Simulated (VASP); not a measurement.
Te2Mo, 6 atoms in the cell. It takes space group P6_3/mmc (No. 194, hexagonal). The conventional cell has a = 3.494 Å, b = 3.494 Å, c = 14.006 Å, α = 90.00°, β = 90.00°, γ = 120.00°. Te (site symmetry 3m) has 3 Mo at 2.71 Å and 7 Te at 3.49 to 3.61 Å within 3.7 Å. Mo (site symmetry -6m2) has 6 Te at 2.71 Å and 6 Mo at 3.49 Å within 3.6 Å. 

* Program: VASP 6.6.1
* Task: single point
* Functional: PBEsol
* Potentials or basis: VASP PAW PBE potentials, release 64 (Te, Mo_sv)
* Cutoff: 500 eV
* k mesh: 12 × 12 × 2
* Occupations: gaussian, width 0.02 eV
* Spin: no spin polarisation
* Dipole correction: no
* Further INCAR settings: ALGO = Normal; EDIFF = 1e-06; NBANDS = 35

Potentials or basis: VASP PAW PBE potentials, release 64 (Te, Mo_sv).

The run is started by

```bash
$ cat potpaw_PBE.64/Te/POTCAR potpaw_PBE.64/Mo_sv/POTCAR > POTCAR
$ mpirun -np 1 vasp_std > vasp.out
```

Hardware: 1 thread of Oxide Virtual Turin-like Processor, on a shared host.

**Question.** Estimate the wall time of this run.

**Answer.** Wall time 2.6 min on 1 thread of Oxide Virtual Turin-like Processor, with other jobs on the host, peak memory 0.33 GiB. Counts: scf iterations 16, k points 38.
